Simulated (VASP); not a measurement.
# Li3MoN2: single point with PBE

Crystal: Li3MoN2.

```xyz
6
Lattice="3.4606 0.0000 0.0000 0.0000 3.4606 0.0000 0.0000 0.0000 5.0063" Properties=species:S:1:pos:R:3 pbc="T T T"
Li    1.7303    1.7303    0.0000
Li    1.7303    1.7303    2.5032
Li    0.0000    0.0000    2.5032
Mo    0.0000    0.0000    0.0000
N     1.7303    0.0000    3.8885
N     0.0000    1.7303    1.1178
```

```
Program             : VASP 6.6.1
Task                : single point
Functional          : PBE
Potentials or basis : VASP PAW PBE potentials, release 64 (Li_sv, Mo_sv, N)
Cutoff              : 750 eV
k mesh              : 3 × 3 × 3
Occupations         : gaussian, width 0.15 eV
Spin                : collinear spin
Starting moments    : [0.0, 0.0, 0.0, 1.0, 0.0, 0.0] μB
```

```
Pressure                                              : -0.2 GPa
Largest force                                         : 0.026 eV/Å
Net moment                                            : 0.00 μB per cell
Valence electrons inside the program's atomic spheres : Li 2.18, 2.08, 2.12; Mo 12.61; N 3.62
```

Forces on the atoms (eV/Å):
```
Li   0.000  0.000  0.000
Li   0.000  0.000  0.000
Li   0.000  0.000  0.000
Mo   0.000  0.000  0.000
N    0.000  0.000 -0.026
N    0.000  0.000  0.026
```

Stress tensor (GPa, compression positive):
```
-0.15  0.00  0.00
 0.00 -0.15  0.00
 0.00  0.00 -0.40
```

Levels at points of the mesh, in eV from the Fermi level:
Spin up:
```tsv
k point	band 14	band 15	band 16	band 17	band 18	band 19
(0.00, 0.00, 0.00)	-3.56	-3.56	-0.56	0.74	0.80	0.96
```
Spin down:
```csv
k point,band 13,band 14,band 15,band 16,band 17,band 18,band 19,band 20
"(0.00, 0.00, 0.00)",-5.21,-3.56,-3.56,-0.56,0.74,0.80,0.96,3.65
```

Wall time 33 s on 1 thread of Intel Xeon 8481C (shared host), peak memory 0.26 GiB.

Caveat: the k points lie up to 0.61 Å⁻¹ apart.
